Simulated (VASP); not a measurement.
# NaSnI3 (P4/mmm) in VASP: a series of runs

Runs on NaSnI3. Level: r2SCAN. Tasks: single point.

Program: VASP 6.6.1. These are calculated values, not measurements. Logs are shortened: lines on timing, memory, paths and dates and some standing lists are left out, and cuts for length are marked.

## (1) The cell of the first run

The structure is tetragonal, space group P4/mmm (No. 123). Conventional cell: a = 6.202 Å, b = 6.202 Å, c = 6.140 Å, α = 90.00°, β = 90.00°, γ = 90.00°. Na (site symmetry 4/mmm) has 12 I at 4.36 to 4.39 Å and 8 Sn at 5.35 Å within 5.7 Å. Sn (site symmetry 4/mmm) has 6 I at 3.07 to 3.10 Å within 4.0 Å. Within 4.0 Å of I (site symmetry 4/mmm) lie 2 Sn at 3.07 Å. Within 4.1 Å of I (site symmetry mmm) lie 2 Sn at 3.10 Å.

## (2) Single point, r2SCAN (uniaxial z strain -1.0%)

POSCAR

```
NaSnI3
1.0
    6.2015391289      0.0000000000      0.0000000000
    0.0000000000      6.2015391289      0.0000000000
    0.0000000000      0.0000000000      6.1395237376
Na Sn I
1 1 3
Direct
    0.0000000000      0.0000000000      0.0000000000
    0.5000000000      0.5000000000      0.5000000000
    0.5000000000      0.5000000000      0.0000000000
    0.5000000000      0.0000000000      0.5000000000
    0.0000000000      0.5000000000      0.5000000000
```

INCAR.step1

```
ALGO = Normal
EDIFF = 1E-4
ENCUT = 520
GGA = PE
ISMEAR = 0
LASPH = True
LCHARG = False
LREAL = False
LWAVE = True
NBANDS = 29
NELM = 100
PREC = Accurate
SIGMA = 0.01
```

INCAR.step2

```
ALGO = Normal
EDIFF = 1E-7
ENCUT = 520
ISIF = 2
ISMEAR = 0
ISTART = 1
LASPH = True
LCHARG = True
LELF = True
LMIXTAU = True
LREAL = False
LVHAR = True
LWAVE = False
METAGGA = R2SCAN
NBANDS = 29
NELM = 100
PREC = Accurate
SIGMA = 0.01
```

KPOINTS

```
k-points
0
Gamma
  4 4 4
```

Potentials or basis: VASP PAW PBE potentials, release 64 (Na_pv, Sn_d, I).

Launch:

```
$ cat potpaw_PBE.64/Na_pv/POTCAR potpaw_PBE.64/Sn_d/POTCAR potpaw_PBE.64/I/POTCAR > POTCAR
$ cp INCAR.step1 INCAR
$ mpirun -np 1 vasp_std > vasp.out
$ cp INCAR.step2 INCAR
$ mpirun -np 1 vasp_std > vasp.out
```

OUTCAR:

```text
EDIFF = 1E-7
   ENCUT = 520
   ISIF = 2
   ISMEAR = 0
   ISTART = 1
   LASPH = True
   LREAL = False
   METAGGA = R2SCAN
   NELM = 100
   PREC = Accurate

 ion  position               nearest neighbor table
   1  0.000  0.000  0.000-
   2  0.500  0.500  0.500-   3 3.07   3 3.07   5 3.10   4 3.10   4 3.10   5 3.10
   3  0.500  0.500  0.000-   2 3.07   2 3.07
   4  0.500  0.000  0.500-   2 3.10   2 3.10
   5  0.000  0.500  0.500-   2 3.10   2 3.10

  LATTYP: Found a simple tetragonal cell.
 ALAT       =     6.2015391289
 C/A-ratio  =     0.9900000000

  Lattice vectors:

 A1 = (   6.2015391289,   0.0000000000,   0.0000000000)
 A2 = (   0.0000000000,   6.2015391289,   0.0000000000)
 A3 = (   0.0000000000,   0.0000000000,   6.1395237376)

Analysis of symmetry for initial positions (statically):
=====================================================================
 Subroutine PRICEL returns:
 Original cell was already a primitive cell.

 Routine SETGRP: Setting up the symmetry group for a
 simple tetragonal supercell.

 Subroutine GETGRP returns: Found 16 space group operations
 (whereof 16 operations were pure point group operations)
 out of a pool of 16 trial point group operations.

The static configuration has the point symmetry D_4h.

Analysis of symmetry for dynamics (positions and initial velocities):
=====================================================================
 Subroutine PRICEL returns:
 Original cell was already a primitive cell.

 Routine SETGRP: Setting up the symmetry group for a
 simple tetragonal supercell.

 Subroutine GETGRP returns: Found 16 space group operations
 (whereof 16 operations were pure point group operations)
 out of a pool of 16 trial point group operations.

The dynamic configuration has the point symmetry D_4h.

 Subroutine INISYM returns: Found 16 space group operations
 (whereof 16 operations are pure point group operations),
 and found     1 'primitive' translations

----------------------------------------------------------------------------------------

                                     Primitive cell

  volume of cell :     236.1205

  direct lattice vectors                    reciprocal lattice vectors
     6.201539129  0.000000000  0.000000000     0.161250293  0.000000000  0.000000000
     0.000000000  6.201539129  0.000000000     0.000000000  0.161250293  0.000000000
     0.000000000  0.000000000  6.139523738     0.000000000  0.000000000  0.162879084

  length of vectors
     6.201539129  6.201539129  6.139523738     0.161250293  0.161250293  0.162879084

  position of ions in fractional coordinates (direct lattice)
     0.000000000  0.000000000  0.000000000
     0.500000000  0.500000000  0.500000000
     0.500000000  0.500000000  0.000000000
     0.500000000  0.000000000  0.500000000
     0.000000000  0.500000000  0.500000000

  ion indices of the primitive-cell ions
   primitive index   ion index
                 1           1
                 2           2
                 3           3
                 4           4
                 5           5

----------------------------------------------------------------------------------------

 KPOINTS: k-points

Automatic generation of k-mesh.
 Grid dimensions read from file:
 generate k-points for:    4    4    4

 Generating k-lattice:

  Cartesian coordinates                     Fractional coordinates (reciprocal lattice)
     0.040312573  0.000000000  0.000000000     0.250000000  0.000000000  0.000000000
     0.000000000  0.040312573  0.000000000     0.000000000  0.250000000  0.000000000
     0.000000000  0.000000000  0.040719771     0.000000000  0.000000000  0.250000000

  Length of vectors
     0.040312573  0.040312573  0.040719771

  Shift w.r.t. Gamma in fractional coordinates (k-lattice)
     0.000000000  0.000000000  0.000000000

 Subroutine IBZKPT returns following result:
 ===========================================

 Found     18 irreducible k-points:

 Following reciprocal coordinates:
            Coordinates               Weight
  0.000000  0.000000  0.000000      1.000000
  0.250000  0.000000  0.000000      4.000000
  0.500000  0.000000  0.000000      2.000000
  0.250000  0.250000  0.000000      4.000000
  0.500000  0.250000  0.000000      4.000000
  0.500000  0.500000  0.000000      1.000000
[... 10 lines left out ...]
  0.500000  0.250000  0.500000      4.000000
  0.500000  0.500000  0.500000      1.000000
   k-points           NKPTS =     18   k-points in BZ     NKDIM =     18   number of bands    NBANDS=     29
   number of dos      NEDOS =    301   number of ions     NIONS =      5
   total plane-waves  NPLWV = 110592
   dimension x,y,z NGX =    48 NGY =   48 NGZ =   48
   dimension x,y,z NGXF=    96 NGYF=   96 NGZF=   96
   ions per type =               1   1   3
   NGX,Y,Z   is equivalent  to a cutoff of  12.87, 12.87, 13.00 a.u.
   NGXF,Y,Z  is equivalent  to a cutoff of  25.73, 25.73, 25.99 a.u.
 SYSTEM =  unknown system
   PREC   = accura    normal or accurate (medium, high low for compatibility)
   ISTART =      1    job   : 0-new  1-cont  2-samecut
   ICHARG =      0    charge: 1-file 2-atom 10-const
   ISPIN  =      1    spin polarized calculation?
   LNONCOLLINEAR =      F non collinear calculations
   LSORBIT =      F    spin-orbit coupling
   LASPH  =      T    aspherical Exc in radial PAW
   ENCUT  =  520.0 eV  38.22 Ry    6.18 a.u.  11.53 11.53 11.42*2*pi/ulx,y,z
   NELM   =    100;   NELMIN=  2; NELMDL=  0     # of ELM steps
   EDIFF  = 0.1E-06   stopping-criterion for ELM
   LREAL  =      F    real-space projection
   EDIFFG = 0.1E-05   stopping-criterion for IOM
   NSW    =      0    number of steps for IOM
   IBRION =     -1    ionic relax: 0-MD 1-quasi-New 2-CG
   NFREE  =      0    steps in history (QN), initial steepest desc. (CG)
   ISIF   =      2    stress and relaxation
   ISYM   =      2    0-nonsym 1-usesym 2-fastsym
   POTIM  = 0.5000    time-step for ionic-motion
   TEBEG  =    0.0;   TEEND  =   0.0 temperature during run
   PSTRESS=    0.0 pullay stress
   NELECT =      42.0000    total number of electrons
   NUPDOWN=      -1.0000    fix difference up-down
   EMIN   =  10.00;   EMAX   =-10.00  energy-range for DOS
   EFERMI =   0.00;   METHOD = LEGACY
   ISMEAR =     0;   SIGMA  =   0.01  broadening in eV -4-tet -1-fermi 0-gaus
   EFERMI_NEDOS =   21; number of points for ismear=-14 and -15
   IALGO  =     38    algorithm
   IMIX   =      4    mixing-type and parameters
     AMIX     =   0.40;   BMIX     =  1.00
     AMIX_MAG =   1.60;   BMIX_MAG =  1.00
  volume/ion in A,a.u.               =      47.22       318.68
  Fermi-wavevector in a.u.,A,eV,Ry     =   0.920690  1.739852 11.533249  0.847670
  Thomas-Fermi vector in A             =   2.046023
   LORBIT       =      0    0 simple, 1 ext, 2 COOP (PROOUT), +10 PAW based schemes
   METAGGA = R2SCAN    functional components
   LHFCALC =     F    Hartree Fock is set to
   AEXX    =    0.0000 exact exchange contribution
   IVDW    =     0    specifies the selected vdW correction
   LEPSILON=     F    determine dielectric tensor
   LRPA    =     F    only Hartree local field effects (RPA)
 non-spin polarized calculation
 Gauss-broadening in eV      SIGMA  =   0.01
  energy-cutoff  :      520.00
  volume of cell :      236.12
 maximum number of plane-waves:      6398
 NGX is ok and might be reduce to    48

 number of electron      42.0000007 magnetization

 Free energy of the ion-electron system (eV)
  ---------------------------------------------------
  ext. energy  EPLUGINS =         0.00000000
  ---------------------------------------------------
  free energy    TOTEN  =      -105.43998847 eV

  energy without entropy =     -105.43998847  energy(sigma->0) =     -105.43998847

 E-fermi :   2.6622     XC(G=0):  -7.3140

 val. band max:        2.5691140175   @ k =   0.5000   0.5000   0.5000
 cond. band min:       2.9088740215   @ k =   0.5000   0.5000   0.5000
 fundamental gap:      0.3397600039
 Fermi energy:         2.6622010671

 k-point     1 :       0.0000    0.0000    0.0000
  band No.  band energies     occupation
      1     -24.9454      2.00000
      2     -24.9454      2.00000
      3     -24.9451      2.00000
      4     -20.4695      2.00000
      5     -20.4684      2.00000
      6     -20.4411      2.00000
[... 21 lines left out ...]
     28       7.4120      0.00000
     29       7.4121      0.00000

 k-point     2 :       0.2500    0.0000    0.0000
  band No.  band energies     occupation
      1     -24.9454      2.00000
      2     -24.9454      2.00000
      3     -24.9451      2.00000
      4     -20.4694      2.00000
      5     -20.4676      2.00000
      6     -20.4412      2.00000
[... 21 lines left out ...]
     28       7.3692      0.00000
     29       7.5634      0.00000

 k-point     3 :       0.5000    0.0000    0.0000
  band No.  band energies     occupation
      1     -24.9454      2.00000
      2     -24.9454      2.00000
      3     -24.9451      2.00000
      4     -20.4693      2.00000
      5     -20.4667      2.00000
      6     -20.4413      2.00000
[... 21 lines left out ...]
     28       7.2008      0.00000
     29       7.2745      0.00000

 k-point     4 :       0.2500    0.2500    0.0000
  band No.  band energies     occupation
      1     -24.9454      2.00000
      2     -24.9454      2.00000
      3     -24.9451      2.00000
      4     -20.4691      2.00000
      5     -20.4670      2.00000
      6     -20.4413      2.00000
[... 405 lines left out ...]
     28       7.6539      0.00000
     29       8.5296      0.00000

 k-point    17 :       0.5000    0.2500    0.5000
  band No.  band energies     occupation
      1     -24.9454      2.00000
      2     -24.9454      2.00000
      3     -24.9451      2.00000
      4     -20.4669      2.00000
      5     -20.4661      2.00000
      6     -20.4413      2.00000
[... 21 lines left out ...]
     28       7.3314      0.00000
     29       8.5758      0.00000

 k-point    18 :       0.5000    0.5000    0.5000
  band No.  band energies     occupation
      1     -24.9454      2.00000
      2     -24.9454      2.00000
      3     -24.9451      2.00000
      4     -20.4664      2.00000
      5     -20.4656      2.00000
      6     -20.4414      2.00000
[... 21 lines left out ...]
     28       8.0274      0.00000
     29       8.0695      0.00000

------------------------ aborting loop because EDIFF is reached ----------------------------------------

  FORCE on cell =-STRESS in cart. coord.  units (eV):
  Direction    XX          YY          ZZ          XY          YZ          ZX
  --------------------------------------------------------------------------------------
  -------------------------------------------------------------------------------------
  Total        0.0518744      0.0518744      0.6314084      0.0000000      0.0000000      0.0000000
  in kB        0.3519900      0.3519900      4.2843731      0.0000000      0.0000000      0.0000000
  external PRESSURE =       1.6627844 kB  Pullay stress =       0.0000000 kB

 VOLUME and BASIS-vectors are now :
 -----------------------------------------------------------------------------
  energy-cutoff  :      520.00
  volume of cell :      236.12
      direct lattice vectors                 reciprocal lattice vectors
     6.201539129  0.000000000  0.000000000     0.161250293  0.000000000  0.000000000
     0.000000000  6.201539129  0.000000000     0.000000000  0.161250293  0.000000000
     0.000000000  0.000000000  6.139523738     0.000000000  0.000000000  0.162879084

 POSITION                                       TOTAL-FORCE (eV/Angst)
 -----------------------------------------------------------------------------------
      0.00000      0.00000      0.00000         0.000000      0.000000      0.000000
      3.10077      3.10077      3.06976         0.000000      0.000000      0.000000
      3.10077      3.10077      0.00000         0.000000      0.000000      0.000000
      3.10077      0.00000      3.06976         0.000000      0.000000      0.000000
      0.00000      3.10077      3.06976         0.000000      0.000000      0.000000
 -----------------------------------------------------------------------------------
    total drift:                                0.000000     -0.000000     -0.000000

  FREE ENERGIE OF THE ION-ELECTRON SYSTEM (eV)
  ---------------------------------------------------
  free  energy   TOTEN  =      -105.4399884707 eV

  energy  without entropy=     -105.4399884707  energy(sigma->0) =     -105.43998847
```

It took 13 min on 1 thread of Oxide Virtual Turin-like, shared host; peak memory 0.41 GiB.

Results:

```
Free energy            : -105.4400 eV
Pressure               : 0.2 GPa
Band gap on the k mesh : 0.34 eV
```

Stress tensor (GPa, compression positive):
```
0.04 0.00 0.00
0.00 0.04 0.00
0.00 0.00 0.43
```

Levels at points of the mesh, in eV from the valence-band top:
```csv
k point,band 18,band 19,band 20,band 21,band 22,band 23,band 24,band 25
"(0.00, 0.00, 0.00)",-2.70,-2.64,-2.63,-2.63,1.05,4.18,4.20,4.20
"(0.50, 0.00, 0.00)",-2.84,-2.65,-2.64,-1.84,0.98,2.52,3.03,4.51
"(0.50, 0.50, 0.00)",-2.98,-2.93,-2.11,-0.93,0.78,0.78,2.44,3.90
"(0.00, 0.00, 0.50)",-2.84,-2.65,-2.65,-1.75,1.01,2.56,3.01,4.48
"(0.50, 0.00, 0.50)",-2.99,-2.93,-2.08,-0.86,0.75,0.81,2.41,3.86
"(0.50, 0.50, 0.50)",-2.10,-2.08,-2.08,0.00,0.34,0.34,0.41,1.45
```

Caveat: the cell differs from its parent crystal (uniaxial z strain -1.0%); semilocal functionals underestimate gaps, and a narrow one can read as zero; the PAW data sets were made with another functional, which shifts forces and pressure a little; spin-orbit coupling is left out, which moves the levels of the heavy elements. A k mesh can miss the band edges.

(Part 1 of 2 ends here.)
